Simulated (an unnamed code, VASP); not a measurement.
**One calculation of Bi2Se3, two programs**

```
Bi Se
1.0
     2.17891    1.31215    9.57800
    -1.96409    1.27072    9.53657
     0.07153   -2.29651    9.52141
Bi Se
2 3
Direct
  0.40080 0.40080 0.40080
  0.59920 0.59920 0.59920
  0.00000 0.00000 0.00000
  0.21170 0.21170 0.21170
  0.78830 0.78830 0.78830
```

Change from the starting cell: equal xy, yz and zx shear strains of +2 %, crystal datasets.

Alike in both runs: task electric field gradients; functional PBE; k mesh 6 × 6 × 6; occupations fermi-dirac, width 0.03 eV; no spin polarisation.

|  | VASP | unnamed code |
| --- | --- | --- |
| version | VASP 6.6.1 | unnamed code |
| potentials or method | VASP PAW PBE potentials, release 64 (Bi_d, Se), cutoff 520 eV | all-electron PAW with datasets made for the crystal, scalar-relativistic |

VASP gave:

- pressure (GPa): 2.6
- traceless stress, the component that is largest in VASP (GPa): -1.18
- rms of the force components (eV/Å): 0.122
- size of Vzz on the site where it differs most (V/Å²): 74.2

Problem. What did the unnamed code give for the same quantities?

Solution. Pressure (GPa): 2.6; traceless stress, the component that is largest in VASP (GPa): -1.18; rms of the force components (eV/Å): 0.117; size of Vzz on the site where it differs most (V/Å²): 77.5.

Atom by atom the forces differ by 0.006 eV/Å (rms over components). The unnamed code ran all-electron here, and VASP with PAW potentials.

Neither program's run includes spin-orbit coupling.

Run times:

|  | VASP | unnamed code |
| --- | --- | --- |
| wall time | not given | 17 s |
| run on | 1 core | 2 threads |
| processor | Intel Xeon 8259CL | Intel Xeon 6975P-C (Granite Rapids) |
| launch command | `mpirun -np 1 vasp_std > vasp.out` | `dft run input.yaml --threads 2 --pin off --max-ram 6144MiB --backend cpu --events-out ev --progress --plain --runs-dir out` |

Each run was timed once on a host shared with other jobs, which can slow it. A run may also have computed things that aren't shown. The unnamed code was a development build. These times show the scale of the cost.
